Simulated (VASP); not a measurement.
Set up this calculation in VASP 6.6.1, as the native input.

```
Task                   : relaxation of cell and atoms
Functional             : PBE
Potentials or basis    : VASP PAW PBE potentials, release 64 (Ga_d, P)
Cutoff                 : 600 eV
k mesh                 : 10 × 10 × 10
Occupations            : gaussian, width 0.1 eV
Spin                   : no spin polarisation
Dipole correction      : no
Further INCAR settings : ALGO = Normal; EDIFF = 1e-06; IBRION = 2; EDIFFG = -0.01; NSW = 80; ISIF = 3
```

The structure of GaP lies in POSCAR:

```
GaP
1.0
    4.0970596247      0.0000000000      0.0000000000
    0.0000000000      4.0970596247      0.0000000000
    0.0000000000      0.0000000000      4.6583789607
Ga P
2 2
Direct
    0.5000000000      0.5000000000      0.0000000000
    0.0000000000      0.0000000000      0.0000000000
    0.5000000000      0.0000000000      0.3023582656
    0.0000000000      0.5000000000      0.6976417344
```

These files were run (other wordings do the same):

INCAR

```
SYSTEM = GaP
PREC = Accurate ; ENCUT = 600
EDIFF = 1E-6 ; ISMEAR = 0
SIGMA = 0.1 ; LREAL = .FALSE.
LASPH = .TRUE. ; NELM = 80
ALGO = Normal ; ISIF = 3
LWAVE = .FALSE. ; LCHARG = .FALSE.
GGA = PE ; IBRION = 2
NSW = 80 ; EDIFFG = -0.01
```

KPOINTS

```
Automatic mesh
0
G
  10 10 10
  0 0 0
```

Potentials or basis: VASP PAW PBE potentials, release 64 (Ga_d, P).

Command:

```sh
$ cat potpaw_PBE.64/Ga_d/POTCAR potpaw_PBE.64/P/POTCAR > POTCAR
$ mpirun -np 1 vasp_std > vasp.out
```

Results of the run:

```json
{"Relaxed volume": "19.88 Å³/atom", "Relaxed cell": "a = 4.105 Å, b = 4.105 Å, c = 4.718 Å, α = 90.00°, β = 90.00°, γ = 90.00°", "Space group after relaxing (to 0.1 Å)": "P4/nmm (No. 129)", "Energy gained by relaxing": "0.5 meV/atom", "Ionic steps": "24", "Pressure after relaxing": "0.0 GPa", "Largest force after relaxing": "0.008 eV/Å", "Band gap on the k mesh": "zero (bands 18 and 19 overlap by 1.32 eV)"}
```

Wall time 45 min on 1 thread of Intel(R) Xeon(R) Platinum 8259CL CPU @ 2.50GHz (Skylake/Cascade Lake), with other jobs on the host, peak memory 0.41 GiB.
